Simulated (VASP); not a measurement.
# GdN (P-6m2) in VASP: single point with r2SCAN

Aim: the single point of GdN with r2SCAN.

Program: VASP 6.6.1. These are calculated values, not measurements. Logs are shortened: lines on timing, memory, paths and dates and some standing lists are left out, and cuts for length are marked.

## 1. The cell of the first run

It takes space group P-6m2 (No. 187, hexagonal). The conventional cell has a = 3.387 Å, b = 3.387 Å, c = 3.080 Å, α = 90.00°, β = 90.00°, γ = 120.00°. Gd (site symmetry -6m2) has 6 N at 2.49 Å and 8 Gd at 3.08 to 3.39 Å within 3.4 Å. N (site symmetry -6m2) has 6 Gd at 2.49 Å and 8 N at 3.08 to 3.39 Å within 3.4 Å.

## 2. Single point, r2SCAN

Contents of POSCAR:

```
GdN
1.0
    3.3867809642      0.0000000000      0.0000000000
   -1.6933904821      2.9330383520      0.0000000000
    0.0000000000      0.0000000000      3.0801088260
Gd N
1 1
Direct
    0.0000000000      0.0000000000      0.0000000000
    0.6666666667      0.3333333333      0.5000000000
```

Contents of INCAR.step1:

```
ALGO     = All            # electronic algorithm
EDIFF    = 1E-5           # SCF threshold, eV
ENCUT    = 880            # plane-wave cutoff, eV
GGA      = PE             # functional
GGA_COMPAT= F            
ISEARCH  = 1            
ISMEAR   = 0              # smearing method
KPAR     = 4            
LASPH    = T              # aspherical terms in the spheres
LCHARG   = F              # write CHGCAR
LMAXMIX  = 6              # l up to which the mixer works
LREAL    = F              # projectors in reciprocal space
LWAVE    = T              # write WAVECAR
NBANDS   = 18             # bands
NELM     = 300            # most SCF steps
PREC     = Accurate       # precision mode
SIGMA    = 0.05           # smearing width, eV
```

Contents of INCAR.step2:

```
ALGO     = All            # electronic algorithm
EDIFF    = 1E-6           # SCF threshold, eV
ENCUT    = 880            # plane-wave cutoff, eV
GGA_COMPAT= F            
ISEARCH  = 1            
ISIF     = 2              # what is computed and relaxed
ISMEAR   = 0              # smearing method
ISTART   = 1            
KPAR     = 4            
LASPH    = T              # aspherical terms in the spheres
LCHARG   = F              # write CHGCAR
LMAXMIX  = 6              # l up to which the mixer works
LMIXTAU  = T            
LREAL    = F              # projectors in reciprocal space
LWAVE    = F              # write WAVECAR
METAGGA  = R2SCAN         # meta-GGA
NBANDS   = 18             # bands
NELM     = 300            # most SCF steps
PREC     = Accurate       # precision mode
SIGMA    = 0.05           # smearing width, eV
```

Contents of KPOINTS:

```
k-points
0
Gamma
  12 12 12
```

Potentials or basis: VASP PAW PBE potentials, release 64 (Gd, N).

On the command line:

```sh
> cat potpaw_PBE.64/Gd/POTCAR potpaw_PBE.64/N/POTCAR > POTCAR
> cp INCAR.step1 INCAR
> mpirun -np 4 vasp_std > vasp.out
> cp INCAR.step2 INCAR
> mpirun -np 4 vasp_std > vasp.out
```

OUTCAR:

```text
EDIFF = 1E-6
   ENCUT = 880
   ISIF = 2
   ISMEAR = 0
   ISTART = 1
   LASPH = T
   LREAL = F
   METAGGA = R2SCAN
   NELM = 300
   PREC = Accurate

 ion  position               nearest neighbor table
   1  0.000  0.000  0.000-   2 2.49   2 2.49   2 2.49   2 2.49   2 2.49   2 2.49
   2  0.667  0.333  0.500-   1 2.49   1 2.49   1 2.49   1 2.49   1 2.49   1 2.49

  LATTYP: Found a hexagonal cell.
 ALAT       =     3.3867809642
 C/A-ratio  =     0.9094502593

  Lattice vectors:

 A1 = (   3.3867809642,   0.0000000000,   0.0000000000)
 A2 = (  -1.6933904821,   2.9330383520,   0.0000000000)
 A3 = (   0.0000000000,   0.0000000000,   3.0801088260)

Analysis of symmetry for initial positions (statically):
=====================================================================
 Subroutine PRICEL returns:
 Original cell was already a primitive cell.

 Routine SETGRP: Setting up the symmetry group for a
 hexagonal supercell.

 Subroutine GETGRP returns: Found 12 space group operations
 (whereof 12 operations were pure point group operations)
 out of a pool of 24 trial point group operations.

The static configuration has the point symmetry D_3h.

Analysis of symmetry for dynamics (positions and initial velocities):
=====================================================================
 Subroutine PRICEL returns:
 Original cell was already a primitive cell.

 Routine SETGRP: Setting up the symmetry group for a
 hexagonal supercell.

 Subroutine GETGRP returns: Found 12 space group operations
 (whereof 12 operations were pure point group operations)
 out of a pool of 24 trial point group operations.

The dynamic configuration has the point symmetry D_3h.

 Subroutine INISYM returns: Found 12 space group operations
 (whereof 12 operations are pure point group operations),
 and found     1 'primitive' translations

----------------------------------------------------------------------------------------

                                     Primitive cell

  volume of cell :      30.5964

  direct lattice vectors                    reciprocal lattice vectors
     3.386780964  0.000000000  0.000000000     0.295265626  0.170471688  0.000000000
[... 67 lines left out ...]
 [... further k-points ...]
   k-points           NKPTS =    133   k-points in BZ     NKDIM =    133   number of bands    NBANDS=     18
   number of dos      NEDOS =    301   number of ions     NIONS =      2
   total plane-waves  NPLWV =  38880
   dimension x,y,z NGX =    36 NGY =   36 NGZ =   30
   dimension x,y,z NGXF=    72 NGYF=   72 NGZF=   60
   ions per type =               1   1
   NGX,Y,Z   is equivalent  to a cutoff of  17.67, 17.67, 16.19 a.u.
   NGXF,Y,Z  is equivalent  to a cutoff of  35.34, 35.34, 32.38 a.u.
 SYSTEM =  unknown system
   PREC   = accura    normal or accurate (medium, high low for compatibility)
   ISTART =      1    job   : 0-new  1-cont  2-samecut
   ICHARG =      0    charge: 1-file 2-atom 10-const
   ISPIN  =      1    spin polarized calculation?
   LNONCOLLINEAR =      F non collinear calculations
   LSORBIT =      F    spin-orbit coupling
   LASPH  =      T    aspherical Exc in radial PAW
   ENCUT  =  880.0 eV  64.68 Ry    8.04 a.u.   8.19  8.19  7.45*2*pi/ulx,y,z
   NELM   =    300;   NELMIN=  2; NELMDL=  0     # of ELM steps
   EDIFF  = 0.1E-05   stopping-criterion for ELM
   LREAL  =      F    real-space projection
[... 7 lines left out ...]
   TEBEG  =    0.0;   TEEND  =   0.0 temperature during run
   PSTRESS=    0.0 pullay stress
   NELECT =      23.0000    total number of electrons
   NUPDOWN=      -1.0000    fix difference up-down
   EMIN   =  10.00;   EMAX   =-10.00  energy-range for DOS
   EFERMI =   0.00;   METHOD = LEGACY
   ISMEAR =     0;   SIGMA  =   0.05  broadening in eV -4-tet -1-fermi 0-gaus
   EFERMI_NEDOS =   21; number of points for ismear=-14 and -15
   IALGO  =     58    algorithm
   IMIX   =      4    mixing-type and parameters
     AMIX     =   0.40;   BMIX     =  1.00
     AMIX_MAG =   1.60;   BMIX_MAG =  1.00
  volume/ion in A,a.u.               =      15.30       103.24
  Fermi-wavevector in a.u.,A,eV,Ry     =   1.488540  2.812932 30.147122  2.215751
  Thomas-Fermi vector in A             =   2.601562
   LORBIT       =      0    0 simple, 1 ext, 2 COOP (PROOUT), +10 PAW based schemes
   METAGGA = R2SCAN    functional components
   LHFCALC =     F    Hartree Fock is set to
   AEXX    =    0.0000 exact exchange contribution
   IVDW    =     0    specifies the selected vdW correction
   LEPSILON=     F    determine dielectric tensor
   LRPA    =     F    only Hartree local field effects (RPA)
 non-spin polarized calculation
 Gauss-broadening in eV      SIGMA  =   0.05
  energy-cutoff  :      880.00
  volume of cell :       30.60
 maximum number of plane-waves:      1838
 NGX is ok and might be reduce to    36

 number of electron      23.0000003 magnetization

 Free energy of the ion-electron system (eV)
  ---------------------------------------------------
  ext. energy  EPLUGINS =         0.00000000
  ---------------------------------------------------
  free energy    TOTEN  =       -43.89465565 eV

  energy without entropy =      -43.88463478  energy(sigma->0) =      -43.88964521

 E-fermi :   4.0163     XC(G=0): -12.3170

 val. band max:        4.0135003030   @ k =   0.4167   0.1667   0.1667
 cond. band min:       4.0168954461   @ k =   0.3333   0.1667   0.1667
 fundamental gap:      0.0033951430
 Fermi energy:         4.0163129662

 k-point     1 :       0.0000    0.0000    0.0000
  band No.  band energies     occupation
      1     -39.3606      2.00000
      2     -16.2452      2.00000
      3     -16.2028      2.00000
      4     -16.2028      2.00000
      5     -10.1250      2.00000
      6       2.1676      2.00000
[... 481 lines left out ...]
      5      -8.9798      2.00000
      6       0.6008      2.00000
[... 10 lines left out ...]
     17       9.7224      0.00000
     18      11.6567      0.00000

 [... further k-points ...]
[... 5 lines left out ...]
  --------------------------------------------------------------------------------------
  -------------------------------------------------------------------------------------
  Total       -0.2458078     -0.2458078     -0.1225217      0.0000000      0.0000000      0.0000000
  in kB      -12.8716805    -12.8716805     -6.4158300      0.0000000      0.0000000      0.0000000
  external PRESSURE =     -10.7197303 kB  Pullay stress =       0.0000000 kB

 VOLUME and BASIS-vectors are now :
 -----------------------------------------------------------------------------
  energy-cutoff  :      880.00
  volume of cell :       30.60
      direct lattice vectors                 reciprocal lattice vectors
     3.386780964  0.000000000  0.000000000     0.295265626  0.170471688  0.000000000
    -1.693390482  2.933038352  0.000000000     0.000000000  0.340943377  0.000000000
     0.000000000  0.000000000  3.080108826     0.000000000  0.000000000  0.324663853

 POSITION                                       TOTAL-FORCE (eV/Angst)
 -----------------------------------------------------------------------------------
      0.00000      0.00000      0.00000        -0.000000      0.000000      0.000000
      1.69339      0.97768      1.54005         0.000000     -0.000000      0.000000
 -----------------------------------------------------------------------------------
    total drift:                               -0.000000      0.000000      0.000000

  FREE ENERGIE OF THE ION-ELECTRON SYSTEM (eV)
  ---------------------------------------------------
  free  energy   TOTEN  =       -43.8946556524 eV

  energy  without entropy=      -43.8846337278  energy(sigma->0) =      -43.88964469
```

OUTCAR.step1:

```text
EDIFF = 1E-5
   ENCUT = 880
   GGA = PE
   ISMEAR = 0
   LASPH = T
[... 726 lines left out ...]
 -----------------------------------------------------------------------------------
      0.00000      0.00000      0.00000         0.000000      0.000000      0.000000
      1.69339      0.97768      1.54005        -0.000000     -0.000000      0.000000
 -----------------------------------------------------------------------------------
    total drift:                               -0.000000      0.000000      0.000000

  FREE ENERGIE OF THE ION-ELECTRON SYSTEM (eV)
  ---------------------------------------------------
  free  energy   TOTEN  =       -14.7441021970 eV

  energy  without entropy=      -14.7066217834  energy(sigma->0) =      -14.72536199
```

OSZICAR.step1:

```text
N       E                     dE             d eps       ncg     rms           ort
DAV:   1     0.157665922927E+03    0.15767E+03   -0.13671E+04  2394   0.112E+04
DAV:   2     0.138204103132E+02   -0.14385E+03   -0.13333E+03  2394   0.465E+02
[... 17 lines left out ...]
CGA:  62    -0.147440692605E+02   -0.10385E-04   -0.10314E-04  2394   0.573E-04   0.537E-06
CGA:  63    -0.147440781490E+02   -0.88885E-05   -0.89594E-05  2394   0.181E-04   0.330E-06
CGA:  64    -0.147440927539E+02   -0.14605E-04   -0.14515E-04  2394   0.584E-04   0.119E-06
 trl  65    -0.147440992608E+02   -0.65069E-05   -0.65922E-05  2394   0.588E-04   0.127E-04
CGA:  66    -0.147440993885E+02   -0.66346E-05   -0.65922E-05  2394   0.183E-04   0.782E-05
 trl  67    -0.147441021970E+02   -0.28085E-05   -0.28640E-05  2394   0.207E-04   0.714E-05
   1 F= -.14744102E+02 E0= -.14725362E+02  d E =-.374804E-01
```

Wall time 5.7 min (4 MPI ranks of Intel Xeon 6975P-C (Granite Rapids), shared host); peak memory 0.48 GiB.

What came out:

| Property | Result |
| --- | --- |
| Free energy | -43.8947 eV |
| Pressure | -1.1 GPa |
| Band gap on the k mesh | zero (an odd number of electrons rules out a gap without spin polarisation) |

Levels at points of the mesh, in eV from the Fermi level:
```tsv
k point	band 10	band 11	band 12	band 13	band 14	band 15
(0.00, 0.00, 0.00)	-0.27	-0.27	0.42	0.55	0.76	0.76
(0.50, 0.00, 0.00)	-0.42	-0.18	0.07	0.55	0.92	1.17
(0.00, 0.00, 0.50)	-0.47	0.37	0.37	0.93	0.93	1.19
(0.50, 0.00, 0.50)	-0.69	-0.18	-0.12	0.77	0.91	1.61
```

Caveat: the PAW data sets were made with another functional, which shifts forces and pressure a little; spin-orbit coupling is left out, which moves the levels of the heavy elements; an odd number of electrons without spin polarisation forces a metal; a magnetic or distorted state may lie lower; the run has no spin polarisation; semilocal functionals describe open f shells poorly, which spoils levels, moments and volumes.
